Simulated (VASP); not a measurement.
# As12S17 (a cell with a defect) in VASP: notebook

Runs on As12S17 (a cell with a defect). Level: PBE. Tasks: single point.

Program: VASP 6.6.1. These are calculated values, not measurements. Logs are shortened: lines on timing, memory, paths and dates and some standing lists are left out, and cuts for length are marked.

## (1) The cell of the first run

The cell holds a defect, 29 atoms: a = 9.136 Å, b = 9.501 Å, c = 8.862 Å, α = 90.00°, β = 90.00°, γ = 90.00°.

## (2) Single point, PBE

INCAR reads:

```
PREC = Accurate
ENCUT = 400
EDIFF = 1E-6
ISMEAR = -1
SIGMA = 0.1
LREAL = False
LASPH = True
NELM = 120
ALGO = Normal
ISIF = 2
LWAVE = False
LCHARG = False
GGA = PE
NBANDS = 101
GGA_COMPAT = False
```

KPOINTS reads:

```
Automatic mesh
0
Gamma
  1 1 1
```

POSCAR reads:

```
As12S17
1.0
    9.1358830000      0.0000000000      0.0000000000
    0.0000000000      9.5013180000      0.0000000000
    0.0000000000      0.0000000000      8.8618060000
As S
12 17
Direct
    0.8212940000      0.7562480000      0.7021990000
    0.4623060000      0.5488610000      0.8565790000
    0.8466440000      0.3820750000      0.5870760000
    0.3488300000      0.7929700000      0.5266490000
    0.1643740000      0.2576500000      0.2196370000
    0.5030850000      0.5075210000      0.2910450000
    0.5631790000      0.9675450000      0.0057150000
    0.6426310000      0.0506130000      0.6049960000
    0.0542790000      0.6049640000      0.3882580000
    0.2166600000      0.3477330000      0.6260770000
    0.9549550000      0.8506000000      0.0811800000
    0.7787860000      0.2468340000      0.1152970000
    0.2295700000      0.0705500000      0.0719400000
    0.9096570000      0.7865760000      0.4632160000
    0.2767250000      0.6537610000      0.7252890000
    0.9440060000      0.1688380000      0.2889590000
    0.6173780000      0.2857850000      0.5672100000
    0.5553150000      0.6890970000      0.4501200000
    0.0118590000      0.8514270000      0.8333960000
    0.3645290000      0.3278960000      0.8385780000
    0.2995870000      0.2081450000      0.4314450000
    0.3941790000      0.6159180000      0.0898100000
    0.5834890000      0.1246450000      0.1996210000
    0.8341360000      0.5302180000      0.7839710000
    0.0127240000      0.2316370000      0.6909580000
    0.0501410000      0.6342280000      0.1334220000
    0.7319210000      0.0691800000      0.8404490000
    0.4100770000      0.9836370000      0.6689390000
    0.7363970000      0.4675470000      0.2058270000
```

Potentials or basis: VASP PAW PBE potentials, release 64 (As, S).

On the command line:

```bash
> cat potpaw_PBE.64/As/POTCAR potpaw_PBE.64/S/POTCAR > POTCAR
> mpirun -np 1 vasp_gam > vasp.out
```

OUTCAR:

```text
PREC = Accurate
   ENCUT = 400
   EDIFF = 1E-6
   ISMEAR = -1
   LREAL = False
   LASPH = True
   NELM = 120
   ISIF = 2
   GGA = PE

 ion  position               nearest neighbor table
   1  0.821  0.756  0.702-  24 2.27  19 2.28  14 2.28
   2  0.462  0.549  0.857-  22 2.25  15 2.29  20 2.29
   3  0.847  0.382  0.587-  24 2.24  25 2.28  17 2.29
   4  0.349  0.793  0.527-  18 2.23  28 2.28  15 2.30
   5  0.164  0.258  0.220-  16 2.27  13 2.29  21 2.30
   6  0.503  0.508  0.291-  18 2.28  22 2.29  29 2.29
   7  0.563  0.968  0.006-  23 2.28  27 2.34
   8  0.643  0.051  0.605-  27 2.25  17 2.27  28 2.29
   9  0.054  0.605  0.388-  14 2.27  26 2.28
  10  0.217  0.348  0.626-  25 2.24  21 2.30  20 2.33
  11  0.955  0.851  0.081-  19 2.26  26 2.28
  12  0.779  0.247  0.115-  23 2.26  29 2.28  16 2.28
  13  0.230  0.071  0.072-   5 2.29
  14  0.910  0.787  0.463-   9 2.27   1 2.28
  15  0.277  0.654  0.725-   2 2.29   4 2.30
  16  0.944  0.169  0.289-   5 2.27  12 2.28
  17  0.617  0.286  0.567-   8 2.27   3 2.29
  18  0.555  0.689  0.450-   4 2.23   6 2.28
  19  0.012  0.851  0.833-  11 2.26   1 2.28
[... 8 lines left out ...]
  28  0.410  0.984  0.669-   4 2.28   8 2.29
  29  0.736  0.468  0.206-  12 2.28   6 2.29

  LATTYP: Found a simple orthorhombic cell.
 ALAT       =     8.8618060000
 B/A-ratio  =     1.0309278944
 C/A-ratio  =     1.0721649740

  Lattice vectors:

 A1 = (   0.0000000000,   0.0000000000,   8.8618060000)
 A2 = (   9.1358830000,   0.0000000000,   0.0000000000)
 A3 = (   0.0000000000,   9.5013180000,   0.0000000000)

Analysis of symmetry for initial positions (statically):
=====================================================================
 Subroutine PRICEL returns:
 Original cell was already a primitive cell.

 Routine SETGRP: Setting up the symmetry group for a
 simple orthorhombic supercell.

 Subroutine GETGRP returns: Found  1 space group operations
 (whereof  1 operations were pure point group operations)
 out of a pool of  8 trial point group operations.

The static configuration has the point symmetry C_1 .

Analysis of symmetry for dynamics (positions and initial velocities):
=====================================================================
 Subroutine PRICEL returns:
 Original cell was already a primitive cell.

 Routine SETGRP: Setting up the symmetry group for a
 simple orthorhombic supercell.

 Subroutine GETGRP returns: Found  1 space group operations
 (whereof  1 operations were pure point group operations)
 out of a pool of  8 trial point group operations.

The dynamic configuration has the point symmetry C_1 .

 Subroutine INISYM returns: Found  1 space group operations
 (whereof  1 operations are pure point group operations),
 and found     1 'primitive' translations

----------------------------------------------------------------------------------------

                                     Primitive cell

  volume of cell :     769.2307

  direct lattice vectors                    reciprocal lattice vectors
     9.135883000  0.000000000  0.000000000     0.109458495  0.000000000  0.000000000
     0.000000000  9.501318000  0.000000000     0.000000000  0.105248556  0.000000000
     0.000000000  0.000000000  8.861806000     0.000000000  0.000000000  0.112843815

  length of vectors
     9.135883000  9.501318000  8.861806000     0.109458495  0.105248556  0.112843815

  position of ions in fractional coordinates (direct lattice)
     0.821294000  0.756248000  0.702199000
     0.462306000  0.548861000  0.856579000
     0.846644000  0.382075000  0.587076000
     0.348830000  0.792970000  0.526649000
     0.164374000  0.257650000  0.219637000
     0.503085000  0.507521000  0.291045000
[... 21 lines left out ...]
     0.410077000  0.983637000  0.668939000
     0.736397000  0.467547000  0.205827000

  ion indices of the primitive-cell ions
   primitive index   ion index
                 1           1
                 2           2
                 3           3
                 4           4
                 5           5
                 6           6
[... 21 lines left out ...]
                28          28
                29          29

----------------------------------------------------------------------------------------

 KPOINTS: Automatic mesh

Automatic generation of k-mesh.
 Grid dimensions read from file:
 generate k-points for:    1    1    1

 Generating k-lattice:

  Cartesian coordinates                     Fractional coordinates (reciprocal lattice)
     0.109458495  0.000000000  0.000000000     1.000000000  0.000000000  0.000000000
     0.000000000  0.105248556  0.000000000     0.000000000  1.000000000  0.000000000
     0.000000000  0.000000000  0.112843815     0.000000000  0.000000000  1.000000000

  Length of vectors
     0.109458495  0.105248556  0.112843815

  Shift w.r.t. Gamma in fractional coordinates (k-lattice)
     0.000000000  0.000000000  0.000000000

 Subroutine IBZKPT returns following result:
 ===========================================

 Found      1 irreducible k-points:

 Following reciprocal coordinates:
            Coordinates               Weight
  0.000000  0.000000  0.000000      1.000000
   k-points           NKPTS =      1   k-points in BZ     NKDIM =      1   number of bands    NBANDS=    101
   number of dos      NEDOS =    301   number of ions     NIONS =     29
   total plane-waves  NPLWV = 230400
   dimension x,y,z NGX =    60 NGY =   64 NGZ =   60
   dimension x,y,z NGXF=   120 NGYF=  128 NGZF=  120
   ions per type =              12  17
   NGX,Y,Z   is equivalent  to a cutoff of  10.92, 11.20, 11.26 a.u.
   NGXF,Y,Z  is equivalent  to a cutoff of  21.84, 22.40, 22.51 a.u.
 SYSTEM =  unknown system
   PREC   = accura    normal or accurate (medium, high low for compatibility)
   ISTART =      0    job   : 0-new  1-cont  2-samecut
   ICHARG =      2    charge: 1-file 2-atom 10-const
   ISPIN  =      1    spin polarized calculation?
   LNONCOLLINEAR =      F non collinear calculations
   LSORBIT =      F    spin-orbit coupling
   LASPH  =      T    aspherical Exc in radial PAW
   ENCUT  =  400.0 eV  29.40 Ry    5.42 a.u.  14.90 15.49 14.45*2*pi/ulx,y,z
   NELM   =    120;   NELMIN=  2; NELMDL= -5     # of ELM steps
   EDIFF  = 0.1E-05   stopping-criterion for ELM
   LREAL  =      F    real-space projection
   EDIFFG = 0.1E-04   stopping-criterion for IOM
   NSW    =      0    number of steps for IOM
   IBRION =     -1    ionic relax: 0-MD 1-quasi-New 2-CG
   NFREE  =      0    steps in history (QN), initial steepest desc. (CG)
   ISIF   =      2    stress and relaxation
   ISYM   =      2    0-nonsym 1-usesym 2-fastsym
   POTIM  = 0.5000    time-step for ionic-motion
   TEBEG  =    0.0;   TEEND  =   0.0 temperature during run
   PSTRESS=    0.0 pullay stress
   NELECT =     162.0000    total number of electrons
   NUPDOWN=      -1.0000    fix difference up-down
   EMIN   =  10.00;   EMAX   =-10.00  energy-range for DOS
   EFERMI =   0.00;   METHOD = LEGACY
   ISMEAR =    -1;   SIGMA  =   0.10  broadening in eV -4-tet -1-fermi 0-gaus
   EFERMI_NEDOS =   21; number of points for ismear=-14 and -15
   IALGO  =     38    algorithm
   IMIX   =      4    mixing-type and parameters
     AMIX     =   0.40;   BMIX     =  1.00
     AMIX_MAG =   1.60;   BMIX_MAG =  1.00
  volume/ion in A,a.u.               =      26.53       179.00
  Fermi-wavevector in a.u.,A,eV,Ry     =   0.974004  1.840602 12.907640  0.948685
  Thomas-Fermi vector in A             =   2.104429
   LORBIT       =      0    0 simple, 1 ext, 2 COOP (PROOUT), +10 PAW based schemes
   GGA     = PE    functional components
   LHFCALC =     F    Hartree Fock is set to
   AEXX    =    0.0000 exact exchange contribution
   IVDW    =     0    specifies the selected vdW correction
   LEPSILON=     F    determine dielectric tensor
   LRPA    =     F    only Hartree local field effects (RPA)
 non-spin polarized calculation
  energy-cutoff  :      400.00
  volume of cell :      769.23
 maximum number of plane-waves:      6990
 NGX is ok and might be reduce to    60
   NGX = 29   NGY = 31   NGZ = 29

 number of electron     161.9999991 magnetization

 Free energy of the ion-electron system (eV)
  ---------------------------------------------------
  ext. energy  EPLUGINS =         0.00000000
  ---------------------------------------------------
  free energy    TOTEN  =      -124.38418500 eV

  energy without entropy =     -124.21106115  energy(sigma->0) =     -124.29762307

 E-fermi :   2.8152     XC(G=0):  -8.3992

 val. band max:        2.6362324729   @ k =   0.0000   0.0000   0.0000
 cond. band min:       2.9923845670   @ k =   0.0000   0.0000   0.0000
 fundamental gap:      0.3561520941
 Fermi energy:         2.8151655048

 k-point     1 :       0.0000    0.0000    0.0000
  band No.  band energies     occupation
      1     -12.9038      2.00000
      2     -12.3986      2.00000
      3     -12.3204      2.00000
      4     -12.2220      2.00000
      5     -12.1007      2.00000
      6     -11.6991      2.00000
[... 85 lines left out ...]
     92       4.8645      0.00000
     93       4.9548      0.00000
 [bands above 93 left out]

------------------------ aborting loop because EDIFF is reached ----------------------------------------

  FORCE on cell =-STRESS in cart. coord.  units (eV):
  Direction    XX          YY          ZZ          XY          YZ          ZX
  --------------------------------------------------------------------------------------
  -------------------------------------------------------------------------------------
  Total        9.1347465     10.4113127      1.7441184     -0.4147999     -0.4110004     -1.0624477
  in kB       19.0261301     21.6850013      3.6327033     -0.8639580     -0.8560443     -2.2128985
  external PRESSURE =      14.7812782 kB  Pullay stress =       0.0000000 kB

 VOLUME and BASIS-vectors are now :
 -----------------------------------------------------------------------------
  energy-cutoff  :      400.00
  volume of cell :      769.23
      direct lattice vectors                 reciprocal lattice vectors
     9.135883000  0.000000000  0.000000000     0.109458495  0.000000000  0.000000000
     0.000000000  9.501318000  0.000000000     0.000000000  0.105248556  0.000000000
     0.000000000  0.000000000  8.861806000     0.000000000  0.000000000  0.112843815

 POSITION                                       TOTAL-FORCE (eV/Angst)
 -----------------------------------------------------------------------------------
      7.50325      7.18535      6.22275        -0.395435      0.089102      0.195897
      4.22357      5.21490      7.59084         1.004891      0.002051     -1.032616
      7.73484      3.63022      5.20255         0.681637      0.581153     -1.349793
      3.18687      7.53426      4.66706        -1.197104     -0.537684     -0.187062
      1.50170      2.44801      1.94638         0.360795     -0.049286     -1.127911
      4.59613      4.82212      2.57918        -0.655577     -1.145559     -0.379761
[... 21 lines left out ...]
      3.74642      9.34585      5.92801         0.500705      0.005125      0.720049
      6.72764      4.44231      1.82400         0.103417      0.575059      0.200257
 -----------------------------------------------------------------------------------
    total drift:                               -0.000495     -0.001352     -0.001336

  FREE ENERGIE OF THE ION-ELECTRON SYSTEM (eV)
  ---------------------------------------------------
  free  energy   TOTEN  =      -124.3841850023 eV

  energy  without entropy=     -124.2110611465  energy(sigma->0) =     -124.29762307
```

Wall time 1.7 min (1 thread of Intel Xeon Platinum 8375C at 2.90GHz (Ice Lake), shared host); peak memory 0.49 GiB.

What came out:

| Item | Value |
| --- | --- |
| Free energy | -124.3842 eV |
| Pressure | 1.5 GPa |
| Largest force | 1.620 eV/Å |
| Band gap on the k mesh | 0.36 eV |

Forces in eV/Å, atoms in the order of the input:
```
As  -0.395  0.089  0.196
As   1.005  0.002 -1.033
As   0.682  0.581 -1.350
As  -1.197 -0.538 -0.187
As   0.361 -0.049 -1.128
As  -0.656 -1.146 -0.380
As  -0.067  0.425 -0.590
As  -0.029 -0.470 -0.720
As   0.039  0.153 -0.496
As  -0.076  1.348 -0.653
As   0.057  0.083  0.107
As   0.300  0.296 -0.246
S   -0.121 -0.375  0.178
S    0.425 -0.025 -0.426
S   -0.505  0.279  0.068
S   -0.473 -0.376  0.900
S    0.118  0.310  0.207
S    1.491  0.561  0.154
S    0.254 -0.031  0.305
S   -0.624 -0.636  0.363
S    0.193 -0.834  0.199
S   -0.425  0.805  0.350
S    0.139 -0.115  0.134
S    0.088  0.071  0.788
S   -0.457 -1.251  0.797
S   -0.252  0.293  0.615
S   -0.480 -0.032  0.927
S    0.501  0.005  0.720
S    0.103  0.575  0.200
```

Stress tensor (GPa, compression positive):
```
 1.90 -0.09 -0.22
-0.09  2.17 -0.09
-0.22 -0.09  0.36
```

Caveat: the k points lie up to 0.71 Å⁻¹ apart.

[end of part 1 of 2]
